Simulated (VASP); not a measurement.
Wanted: the native input for a VASP 6.6.1 run.

```
Task                   : relaxation of cell and atoms
Functional             : PBE
Potentials or basis    : VASP PAW PBE potentials, release 64 (Ho_3, Al, Te), 4f in core
Cutoff                 : 500 eV
k mesh                 : 6 × 6 × 8
Occupations            : gaussian, width 0.1 eV
Spin                   : no spin polarisation
Dipole correction      : no
Further INCAR settings : ALGO = Normal; EDIFF = 1e-07; IBRION = 2; EDIFFG = -0.01; NSW = 100; ISIF = 3
```

The structure of HoAlTe3 lies in POSCAR:

```
HoAlTe3
1.0
    6.3453914200      0.0000000000      0.0000000000
   -3.1726957100      5.4952701666      0.0000000000
    0.0000000000      0.0000000000      5.4094856619
Ho Al Te
1 1 3
Direct
    0.0000000000      0.0000000000      0.0000000000
    0.0000000000      0.0000000000      0.5000000000
    0.5000000000      0.0000000000      0.5000000000
    0.0000000000      0.5000000000      0.5000000000
    0.5000000000      0.5000000000      0.5000000000
```

The cell was generated, and may not be a known phase.

The input as run:

INCAR

```
SYSTEM = HoAlTe3
ALGO = Normal ; EDIFF = 1E-7
EDIFFG = -0.01 ; ENCUT = 500
GGA = PE ; GGA_COMPAT = .FALSE.
IBRION = 2 ; ISIF = 3
ISMEAR = 0 ; LASPH = .TRUE.
LCHARG = .FALSE. ; LMAXMIX = 6
LREAL = .FALSE. ; LWAVE = .FALSE.
NELM = 200 ; NELMIN = 4
NSW = 100 ; PREC = Accurate
SIGMA = 0.1
```

KPOINTS

```
k-points
0
G
  6 6 8
  0 0 0
```

Potentials or basis: VASP PAW PBE potentials, release 64 (Ho_3, Al, Te), 4f in core.

The run is started by

```bash
$ cat potpaw_PBE.64/Ho_3/POTCAR potpaw_PBE.64/Al/POTCAR potpaw_PBE.64/Te/POTCAR > POTCAR
$ mpirun -np 1 vasp_std > vasp.out
```

It gave:

- Relaxed volume: 37.75 Å³/atom
- Relaxed cell: a = 6.306 Å, b = 6.306 Å, c = 5.480 Å, α = 90.00°, β = 90.00°, γ = 120.00°
- Space group after relaxing (to 0.1 Å): P6/mmm (No. 191)
- Energy gained by relaxing: 2.7 meV/atom
- Ionic steps: 4
- Pressure after relaxing: 0.0 GPa
- Band gap on the k mesh: zero (bands 15 and 16 overlap by 1.68 eV)

Caveat: spin-orbit coupling is left out, which moves the levels of the heavy elements; the 4f electrons are frozen in the core, so they carry no moment and show no levels.

Run time: 4 min on 1 thread of Intel(R) Xeon(R) 6975P-C (Granite Rapids) (shared host), peak memory 0.39 GiB.
